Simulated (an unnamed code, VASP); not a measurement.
**Two plane-wave programs on Mg8HO8**

INCAR

```
  ALGO = Normal
  EDIFF = 1E-6
  EDIFFG = -0.03
  ENCUT = 520
  GGA = PE
  IBRION = 2
  ISIF = 2
  ISMEAR = 0
  ISPIN = 2
  KPAR = 2
  LASPH = True
  LCHARG = False
  LORBIT = 11
  LREAL = Auto
  LWAVE = False
  MAGMOM = 0 0 0 0 0 0 0 0 0 0 0 0 0 0 0 0 1
  NCORE = 2
  NELM = 150
  NSW = 80
  PREC = Accurate
  SIGMA = 0.05
```

Contents of KPOINTS:

```
k-points
0
Gamma
  2 2 2
```

The input POSCAR:

```
Mg8HO8
1.0
    0.0000000000      4.2052000000      4.2052000000
    4.2052000000      0.0000000000      4.2052000000
    4.2052000000      4.2052000000      0.0000000000
Mg O H
8 8 1
Direct
    0.0000000000      0.0000000000      0.0000000000
    0.0000000000      0.0000000000      0.5000000000
    0.0000000000      0.5000000000      0.0000000000
    0.0000000000      0.5000000000      0.5000000000
    0.5000000000      0.0000000000      0.0000000000
    0.5000000000      0.0000000000      0.5000000000
    0.5000000000      0.5000000000      0.0000000000
    0.5000000000      0.5000000000      0.5000000000
    0.2500000000      0.2500000000      0.2500000000
    0.2500000000      0.2500000000      0.7500000000
    0.2500000000      0.7500000000      0.2500000000
    0.2500000000      0.7500000000      0.7500000000
    0.7500000000      0.2500000000      0.2500000000
    0.7500000000      0.2500000000      0.7500000000
    0.7500000000      0.7500000000      0.2500000000
    0.7500000000      0.7500000000      0.7500000000
    0.8964132000      0.8614237000      0.3688889000
```

Input for the unnamed code:

```yaml
crystal:
  lattice:
    - [0.0, 4.2052, 4.2052]
    - [4.2052, 0.0, 4.2052]
    - [4.2052, 4.2052, 0.0]
  atoms:
    - { symbol: Mg, position: [0.0, 0.0, 0.0] }
    - { symbol: O, position: [0.25, 0.25, 0.25] }
    - { symbol: Mg, position: [0.0, 0.0, 0.5] }
    - { symbol: O, position: [0.25, 0.25, 0.75] }
    - { symbol: Mg, position: [0.0, 0.5, 0.0] }
    - { symbol: O, position: [0.25, 0.75, 0.25] }
    - { symbol: Mg, position: [0.0, 0.5, 0.5] }
    - { symbol: O, position: [0.25, 0.75, 0.75] }
    - { symbol: Mg, position: [0.5, 0.0, 0.0] }
    - { symbol: O, position: [0.75, 0.25, 0.25] }
    - { symbol: Mg, position: [0.5, 0.0, 0.5] }
    - { symbol: O, position: [0.75, 0.25, 0.75] }
    - { symbol: Mg, position: [0.5, 0.5, 0.0] }
    - { symbol: O, position: [0.75, 0.75, 0.25] }
    - { symbol: Mg, position: [0.5, 0.5, 0.5] }
    - { symbol: O, position: [0.75, 0.75, 0.75] }
    - { symbol: H, position: [0.8964132, 0.8614237, 0.3688889], spin: 1.0 }
magnetization:
  spin_polarized: true
basis:
  ecutwfc: 420.0
kpoints:
  mp_grid: { grid: [2, 2, 2] }
hamiltonian:
  xc: pbe
scf:
  occupations: { method: gaussian, width: 0.05 }
  lower_state_search: "off"
relax:
  f_tol: 0.03
  max_steps: 60
  adjacent_minimum: "off"
```

Alike in both runs: task relaxation of the atoms; functional PBE; k mesh 2 × 2 × 2; occupations gaussian, width 0.05 eV; collinear spin.

```csv
,VASP,unnamed code
version,VASP 6.6.1,unnamed code
potentials or method,"VASP PAW PBE potentials, release 64 (Mg, O, H)","scalar-relativistic, plane waves, PAW"
plane-wave cutoff (eV),520,420
valence electrons in the cell,65,129
```

The unnamed code gave:

| Property | Result |
| --- | --- |
| net moment per atom (μB) | 0.04 |
| size of the moment on the site where the two differ most (μB) | 0.32 |

**Question.** What did VASP give for the same quantities?

**Answer.** net moment per atom (μB): 0.04; size of the moment on the site where the two differ most (μB): 0.22.

Site moments also hang on the region over which each program counts them. VASP's potentials hold 65 valence electrons a cell and the unnamed code's 129, so a difference there can come from the potentials and not from the codes.

The k mesh is coarse, so the values compare programs but aren't converged.

Run times:

|  | unnamed code | VASP |
| --- | --- | --- |
| wall time | 21 s | not given |
| run on | 2 threads | 4 cores (one MPI rank each) |
| processor | Arm Neoverse V2 | Intel Xeon 6975P-C (Granite Rapids) |
| launch command | `dft run input.yaml --threads 2 --pin off --max-ram 5120MiB --backend cpu --events-out ev --progress --plain --runs-dir out` | `mpirun -np 4 vasp_std > vasp.out` |

Each run was timed once on a host shared with other jobs, which can slow it. The unnamed code's time covers its whole relaxation, of 4 steps. The unnamed code was a development build. These times show the scale of the cost.
